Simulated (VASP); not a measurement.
# GaN (P6_3mc) in VASP: relaxation of the atoms with PBE

Aim: the relaxation of the atoms of GaN with PBE.

Everything below comes from runs of VASP 6.6.1. Logs are shortened: lines on timing, memory, paths and dates and some standing lists are left out, and cuts for length are marked.

### Step 1. The cell of the first run

Symmetry: P6_3mc, No. 186, hexagonal system. The conventional cell has a = 3.218 Å, b = 3.218 Å, c = 5.243 Å, α = 90.00°, β = 90.00°, γ = 120.00°. Within 2.6 Å of Ga (site symmetry 3m) lie 4 N at 1.97 to 1.98 Å. Within 2.6 Å of N (site symmetry 3m) lie 4 Ga at 1.97 to 1.98 Å.

### Step 2. Relaxation of the atoms, PBE

Contents of INCAR:

```
SYSTEM = GaN
PREC = Accurate
ENCUT = 520
EDIFF = 1E-7
ISMEAR = 0
SIGMA = 0.01
LREAL = .False.
LASPH = .True.
NELM = 120
ALGO = Normal
ISIF = 2
LWAVE = .False.
LCHARG = .False.
GGA = PE
IBRION = 2
NSW = 100
EDIFFG = -0.03
ISYM = 0
GGA_COMPAT = .False.
NELMIN = 4
```

Contents of KPOINTS:

```
Automatic mesh
0
Gamma
  1 1 2
  0.25 0.25 0.25
```

Contents of POSCAR:

```
GaN
1.0
    6.4367497300      0.0000000000      0.0000000000
   -3.2183748600      5.5743887800      0.0000000000
    0.0000000000      0.0000000000      5.2431201400
Ga N
8 8
Direct
    0.3333333350      0.1666666650      0.4991327400
    0.1666666650      0.3333333350      0.9991327400
    0.3333333350      0.6666666650      0.4991327400
    0.1666666650      0.8333333350      0.9991327400
    0.8333333350      0.1666666650      0.4991327400
    0.6666666650      0.3333333350      0.9991327400
    0.8333333350      0.6666666650      0.4991327400
    0.6666666650      0.8333333350      0.9991327400
    0.3333333350      0.1666666650      0.8758672600
    0.1666666650      0.3333333350      0.3758672600
    0.3333333350      0.6666666650      0.8758672600
    0.1666666650      0.8333333350      0.3758672600
    0.8333333350      0.1666666650      0.8758672600
    0.6666666650      0.3333333350      0.3758672600
    0.8333333350      0.6666666650      0.8758672600
    0.6666666650      0.8333333350      0.3758672600
```

Potentials or basis: VASP PAW PBE potentials, release 64 (Ga_d, N).

Run with:

```
cat potpaw_PBE.64/Ga_d/POTCAR potpaw_PBE.64/N/POTCAR > POTCAR
mpirun -np 1 vasp_std > vasp.out
```

OUTCAR:

```text
SYSTEM = GaN
   PREC = Accurate
   ENCUT = 520
   EDIFF = 1E-7
   ISMEAR = 0
   LREAL = .False.
   LASPH = .True.
   NELM = 120
   ISIF = 2
   GGA = PE
   IBRION = 2
   NSW = 100
   EDIFFG = -0.03
   ISYM = 0
   NELMIN = 4

 ion  position               nearest neighbor table
   1  0.333  0.167  0.499-  12 1.97  14 1.97  10 1.97   9 1.98
   2  0.167  0.333  0.999-  11 1.97  13 1.97   9 1.97  10 1.98
   3  0.333  0.667  0.499-  10 1.97  16 1.97  12 1.97  11 1.98
   4  0.167  0.833  0.999-   9 1.97  15 1.97  11 1.97  12 1.98
   5  0.833  0.167  0.499-  16 1.97  10 1.97  14 1.97  13 1.98
   6  0.667  0.333  0.999-  15 1.97   9 1.97  13 1.97  14 1.98
[... 8 lines left out ...]
  15  0.833  0.667  0.876-   6 1.97   4 1.97   8 1.97   7 1.98
  16  0.667  0.833  0.376-   5 1.97   3 1.97   7 1.97   8 1.98

IMPORTANT INFORMATION: All symmetrisations will be switched off!
NOSYMM: (Re-)initialisation of all symmetry stuff for point group C_1.

----------------------------------------------------------------------------------------

                                     Primitive cell

  volume of cell :     188.1281

  direct lattice vectors                    reciprocal lattice vectors
     6.436749730  0.000000000  0.000000000     0.155357912  0.089695932  0.000000000
    -3.218374860  5.574388780  0.000000000     0.000000000  0.179391865  0.000000000
     0.000000000  0.000000000  5.243120140     0.000000000  0.000000000  0.190726127

  length of vectors
     6.436749730  6.436749724  5.243120140     0.179391865  0.179391865  0.190726127

  position of ions in fractional coordinates (direct lattice)
     0.333333335  0.166666665  0.499132740
     0.166666665  0.333333335  0.999132740
     0.333333335  0.666666665  0.499132740
     0.166666665  0.833333335  0.999132740
     0.833333335  0.166666665  0.499132740
     0.666666665  0.333333335  0.999132740
[... 8 lines left out ...]
     0.833333335  0.666666665  0.875867260
     0.666666665  0.833333335  0.375867260

  ion indices of the primitive-cell ions
   primitive index   ion index
                 1           1
                 2           2
                 3           3
                 4           4
                 5           5
                 6           6
[... 8 lines left out ...]
                15          15
                16          16

----------------------------------------------------------------------------------------

 KPOINTS: Automatic mesh

Automatic generation of k-mesh.
 Grid dimensions read from file:
 generate k-points for:    1    1    2

 Generating k-lattice:

  Cartesian coordinates                     Fractional coordinates (reciprocal lattice)
     0.155357912  0.089695932  0.000000000     1.000000000  0.000000000  0.000000000
     0.000000000  0.179391865  0.000000000     0.000000000  1.000000000  0.000000000
     0.000000000  0.000000000  0.095363064     0.000000000  0.000000000  0.500000000

  Length of vectors
     0.179391865  0.179391865  0.095363064

  Shift w.r.t. Gamma in fractional coordinates (k-lattice)
     0.250000000  0.250000000  0.250000000

 Subroutine IBZKPT returns following result:
 ===========================================

 Found     12 irreducible k-points:

 Following reciprocal coordinates:
            Coordinates               Weight
  0.250000  0.250000  0.125000      2.000000
 -0.250000  0.500000  0.125000      2.000000
  0.500000  0.250000  0.125000      2.000000
[... 38 lines left out ...]
   NELECT =     144.0000    total number of electrons
   NUPDOWN=      -1.0000    fix difference up-down
   EMIN   =  10.00;   EMAX   =-10.00  energy-range for DOS
   EFERMI =   0.00;   METHOD = LEGACY
   ISMEAR =     0;   SIGMA  =   0.01  broadening in eV -4-tet -1-fermi 0-gaus
   EFERMI_NEDOS =   21; number of points for ismear=-14 and -15
   IALGO  =     38    algorithm
   IMIX   =      4    mixing-type and parameters
     AMIX     =   0.40;   BMIX     =  1.00
     AMIX_MAG =   1.60;   BMIX_MAG =  1.00
  volume/ion in A,a.u.               =      11.76        79.35
  Fermi-wavevector in a.u.,A,eV,Ry     =   1.497538  2.829936 30.512686  2.242619
  Thomas-Fermi vector in A             =   2.609413
   LORBIT       =      0    0 simple, 1 ext, 2 COOP (PROOUT), +10 PAW based schemes
   GGA     = PE    functional components
   LHFCALC =     F    Hartree Fock is set to
   AEXX    =    0.0000 exact exchange contribution
   IVDW    =     0    specifies the selected vdW correction
   LEPSILON=     F    determine dielectric tensor
   LRPA    =     F    only Hartree local field effects (RPA)
 conjugate gradient relaxation of ions
 non-spin polarized calculation
 Gauss-broadening in eV      SIGMA  =   0.01
  energy-cutoff  :      520.00
  volume of cell :      188.13
 maximum number of plane-waves:      5074
   NGX = 23   NGY = 23   NGZ = 19

--------------------------------------- Ionic step        1  -------------------------------------------

 number of electron     143.9999825 magnetization

 Free energy of the ion-electron system (eV)
  ---------------------------------------------------
  ext. energy  EPLUGINS =         0.00000000
  ---------------------------------------------------
  free energy    TOTEN  =       -99.25048383 eV

  energy without entropy =      -99.25048383  energy(sigma->0) =      -99.25048383

------------------------ aborting loop because EDIFF is reached ----------------------------------------

  FORCE on cell =-STRESS in cart. coord.  units (eV):
  Direction    XX          YY          ZZ          XY          YZ          ZX
  --------------------------------------------------------------------------------------
  -------------------------------------------------------------------------------------
  Total       -2.0547207     -2.0549507      1.5567297     -0.0002180     -0.0000516     -0.0000123
  in kB      -17.4988573    -17.5008162     13.2577585     -0.0018568     -0.0004397     -0.0001052
  external PRESSURE =      -7.2473050 kB  Pullay stress =       0.0000000 kB

 VOLUME and BASIS-vectors are now :
 -----------------------------------------------------------------------------
  energy-cutoff  :      520.00
  volume of cell :      188.13
      direct lattice vectors                 reciprocal lattice vectors
     6.436749730  0.000000000  0.000000000     0.155357912  0.089695932  0.000000000
    -3.218374860  5.574388780  0.000000000     0.000000000  0.179391865  0.000000000
     0.000000000  0.000000000  5.243120140     0.000000000  0.000000000  0.190726127

 POSITION                                       TOTAL-FORCE (eV/Angst)
 -----------------------------------------------------------------------------------
      1.60919      0.92906      2.61701         0.000003      0.000023     -0.060692
     -0.00000      1.85813      5.23857         0.000007      0.000025     -0.060674
      0.00000      3.71626      2.61701         0.000003     -0.000028     -0.060680
     -1.60919      4.64532      5.23857         0.000002     -0.000025     -0.060693
      4.82756      0.92906      2.61701        -0.000000      0.000025     -0.060680
      3.21837      1.85813      5.23857        -0.000006      0.000033     -0.060689
[... 8 lines left out ...]
      3.21837      3.71626      4.59228        -0.000003     -0.000080      0.060622
      1.60919      4.64532      1.97072         0.000016     -0.000074      0.060744
 -----------------------------------------------------------------------------------
    total drift:                                0.000034      0.000007     -0.004579

  FREE ENERGIE OF THE ION-ELECTRON SYSTEM (eV)
  ---------------------------------------------------
  free  energy   TOTEN  =       -99.2504838301 eV

  energy  without entropy=      -99.2504838301  energy(sigma->0) =      -99.25048383

--------------------------------------- Ionic step        2  -------------------------------------------

 number of electron     143.9999839 magnetization

 Free energy of the ion-electron system (eV)
  ---------------------------------------------------
  ext. energy  EPLUGINS =         0.00000000
  ---------------------------------------------------
  free energy    TOTEN  =       -99.25187314 eV

  energy without entropy =      -99.25187314  energy(sigma->0) =      -99.25187314

 E-fermi :   4.4712     XC(G=0): -11.5314

 val. band max:        4.4192074032   @ k =  -0.2500  -0.2500   0.1250
 cond. band min:       8.9166844618   @ k =  -0.2500  -0.2500   0.1250
 fundamental gap:      4.4974770586
 Fermi energy:         4.4711959123

 k-point     1 :       0.2500    0.2500    0.1250
  band No.  band energies     occupation
      1     -10.3786      2.00000
      2     -10.0934      2.00000
      3     -10.0934      2.00000
      4      -9.8697      2.00000
      5      -9.8561      2.00000
      6      -9.8159      2.00000
[... 1033 lines left out ...]
     83      12.2134      0.00000
     84      12.2134      0.00000
 [bands above 84 left out]

------------------------ aborting loop because EDIFF is reached ----------------------------------------

  FORCE on cell =-STRESS in cart. coord.  units (eV):
  Direction    XX          YY          ZZ          XY          YZ          ZX
  --------------------------------------------------------------------------------------
  -------------------------------------------------------------------------------------
  Total       -1.8525794     -1.8528471      1.1707168     -0.0002412     -0.0000025     -0.0000088
  in kB      -15.7773383    -15.7796180      9.9703120     -0.0020545     -0.0000213     -0.0000752
  external PRESSURE =      -7.1955481 kB  Pullay stress =       0.0000000 kB

 VOLUME and BASIS-vectors are now :
 -----------------------------------------------------------------------------
  energy-cutoff  :      520.00
  volume of cell :      188.13
      direct lattice vectors                 reciprocal lattice vectors
     6.436749730  0.000000000  0.000000000     0.155357912  0.089695932  0.000000000
    -3.218374860  5.574388780  0.000000000     0.000000000  0.179391865  0.000000000
     0.000000000  0.000000000  5.243120140     0.000000000  0.000000000  0.190726127

 POSITION                                       TOTAL-FORCE (eV/Angst)
 -----------------------------------------------------------------------------------
      1.60919      0.92907      2.61408         0.000007     -0.000013      0.001008
      0.00000      1.85813      5.23565        -0.000011     -0.000020      0.000977
      0.00000      3.71626      2.61409         0.000000      0.000024      0.000999
     -1.60919      4.64532      5.23564        -0.000007      0.000014      0.001027
      4.82756      0.92907      2.61409        -0.000013     -0.000020      0.000999
      3.21837      1.85813      5.23565         0.000008     -0.000017      0.000998
[... 8 lines left out ...]
      3.21837      3.71626      4.59520        -0.000002      0.000080     -0.000957
      1.60919      4.64532      1.97365        -0.000019      0.000072     -0.001045
 -----------------------------------------------------------------------------------
    total drift:                                0.000007     -0.000001     -0.001836

  FREE ENERGIE OF THE ION-ELECTRON SYSTEM (eV)
  ---------------------------------------------------
  free  energy   TOTEN  =       -99.2518731402 eV

  energy  without entropy=      -99.2518731402  energy(sigma->0) =      -99.25187314

 reached required accuracy - stopping structural energy minimisation
```

It took 11 min on 1 thread of Oxide Virtual Turin-like, shared host; peak memory 0.34 GiB.

Results:

```
Free energy               : -99.2519 eV
Energy gained by relaxing : 0.1 meV/atom
Ionic steps               : 2
Pressure after relaxing   : -0.7 GPa
Band gap on the k mesh    : 4.50 eV
```

Stress tensor (GPa, compression positive):
```
-1.58  0.00  0.00
 0.00 -1.58  0.00
 0.00  0.00  1.00
```

The path:
| step | energy change (eV) | largest force (eV/Å) | pressure (GPa) |
| --- | --- | --- | --- |
| 1 | 0.0000 | 0.0607 | -0.72 |
| 2 | -0.0014 | 0.0011 | -0.72 |

Final structure:
```cif
data_structure
_symmetry_space_group_name_H-M 'P 1'
_symmetry_Int_Tables_number 1
_cell_length_a 6.4367
_cell_length_b 6.4367
_cell_length_c 5.2431
_cell_angle_alpha 90.000
_cell_angle_beta 90.000
_cell_angle_gamma 120.000
_cell_volume 188.13
loop_
_atom_site_label
_atom_site_type_symbol
_atom_site_fract_x
_atom_site_fract_y
_atom_site_fract_z
_atom_site_occupancy
Ga1 Ga 0.33333 0.16667 0.49857 1
Ga2 Ga 0.16667 0.33333 0.99857 1
Ga3 Ga 0.33333 0.66667 0.49857 1
Ga4 Ga 0.16667 0.83333 0.99857 1
Ga5 Ga 0.83333 0.16667 0.49857 1
Ga6 Ga 0.66667 0.33333 0.99857 1
Ga7 Ga 0.83333 0.66667 0.49857 1
Ga8 Ga 0.66667 0.83333 0.99857 1
N1 N 0.33333 0.16667 0.87643 1
N2 N 0.16667 0.33333 0.37643 1
N3 N 0.33333 0.66667 0.87643 1
N4 N 0.16667 0.83333 0.37643 1
N5 N 0.83333 0.16667 0.87643 1
N6 N 0.66667 0.33333 0.37642 1
N7 N 0.83333 0.66667 0.87643 1
N8 N 0.66667 0.83333 0.37643 1
```

Levels at points of the mesh, in eV from the valence-band top:
| k point | band 68 | band 69 | band 70 | band 71 | band 72 | band 73 | band 74 | band 75 | band 76 | band 77 |
| --- | --- | --- | --- | --- | --- | --- | --- | --- | --- | --- |
| (0.25, 0.25, 0.12) | -0.71 | -0.52 | -0.52 | -0.11 | 0.00 | 4.50 | 5.51 | 5.51 | 6.03 | 6.54 |

Caveat: the k points lie up to 0.56 Å⁻¹ apart; a shifted mesh leaves out Γ, where band edges can lie.
